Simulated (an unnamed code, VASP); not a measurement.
AlP in VASP and in the unnamed code

Contents of POSCAR:

```
AlP
1.0
    0.0000000000      2.7078050190      2.7631478648
    2.7078050190      0.0000000000      2.7631478648
    2.7078050190      2.7078050190      0.0000000000
Al P
1 1
Direct
    0.0000000000      0.0000000000      0.0000000000
    0.2500000000      0.2500000000      0.2500000000
```

File INCAR.step1:

```
PREC     = Accurate       # precision mode
ENCUT    = 400            # plane-wave cutoff, eV
EDIFF    = 1E-5           # SCF threshold, eV
ISMEAR   = 0              # smearing method
SIGMA    = 0.01           # smearing width, eV
LREAL    = F              # projectors in reciprocal space
LASPH    = T              # aspherical terms in the spheres
NELM     = 120            # most SCF steps
ALGO     = Normal         # electronic algorithm
ISIF     = 2              # what is computed and relaxed
LWAVE    = T              # write WAVECAR
LCHARG   = F              # write CHGCAR
NBANDS   = 11             # bands
GGA      = PE             # functional
GGA_COMPAT= F
```

The input INCAR.step2:

```
PREC     = Accurate       # precision mode
ENCUT    = 400            # plane-wave cutoff, eV
EDIFF    = 1E-6           # SCF threshold, eV
ISMEAR   = 0              # smearing method
SIGMA    = 0.01           # smearing width, eV
LREAL    = F              # projectors in reciprocal space
LASPH    = T              # aspherical terms in the spheres
NELM     = 120            # most SCF steps
ALGO     = Normal         # electronic algorithm
ISIF     = 2              # what is computed and relaxed
LWAVE    = F              # write WAVECAR
LCHARG   = F              # write CHGCAR
GGA      = PE             # functional
LHFCALC  = T              # exact exchange
HFSCREEN = 0.2079         # screening, 1/A
PRECFOCK = Normal       
NBANDS   = 11             # bands
ISTART   = 1            
GGA_COMPAT= F
```

File KPOINTS:

```
Automatic mesh
0
Gamma
  6 6 6
```

Input for the unnamed code:

```yaml
crystal:
  lattice:
    - [0.0, 2.707805019, 2.7631478648]
    - [2.707805019, 0.0, 2.7631478648]
    - [2.707805019, 2.707805019, 0.0]
  atoms:
    - { symbol: Al, position: [0.0, 0.0, 0.0] }
    - { symbol: P, position: [0.25, 0.25, 0.25] }
basis:
  ecutwfc: 420
kpoints:
  mp_grid: { grid: [6, 6, 6] }
  band_path:
    path:
      - [0.0, 0.0, 0.0]
      - [0.0, 0.0, 0.0]
      - [0.5, 0.5, 0.0]
      - [0.0, 0.5, 0.5]
      - [0.5, 0.5, 0.5]
      - [0.0, 0.0, 0.5]
    npoints: 1
hamiltonian:
  xc: hse06
  pseudopotentials: { kind: paw, paw: { folder: soft_1 } }
scf:
  occupations: { method: fixed }
  n_extra_bands: 5
output:
  eigenvalues: true
```

Alike in both runs: task single point; functional HSE06; k mesh 6 × 6 × 6; no spin polarisation.

```csv
,VASP,unnamed code
version,VASP 6.6.1,unnamed code
potentials or method,"VASP PAW PBE potentials, release 64 (Al, P)","scalar-relativistic, plane waves, PAW"
plane-wave cutoff (eV),400,420
occupations,"gaussian, width 0.01 eV",fixed
valence electrons in the cell,8,8
```

|  | VASP | unnamed code | unnamed code less VASP |
| --- | --- | --- | --- |
| gap on the k mesh at the Fermi level (eV) | 2.19 | 2.19 | -0.001 |
| least direct gap on the mesh (eV) | 4.23 | 4.25 | +0.023 |

Cost of the runs:

|  | VASP | unnamed code |
| --- | --- | --- |
| wall time | not given | 8 s |
| run on | 1 core | 4 threads |
| processor | virtual AMD Turin | Intel Xeon 6975P-C (Granite Rapids) |
| launch command | `mpirun -np 1 vasp_std > vasp.out` | `dft run input.yaml --threads 4 --pin off --max-ram 10240MiB --backend cpu --events-out ev --progress --plain --runs-dir out` |

Each time is that of a single run on a shared host, so it is rough. A run may also have computed things that aren't shown. The unnamed code was a development build. These times show the scale of the cost.
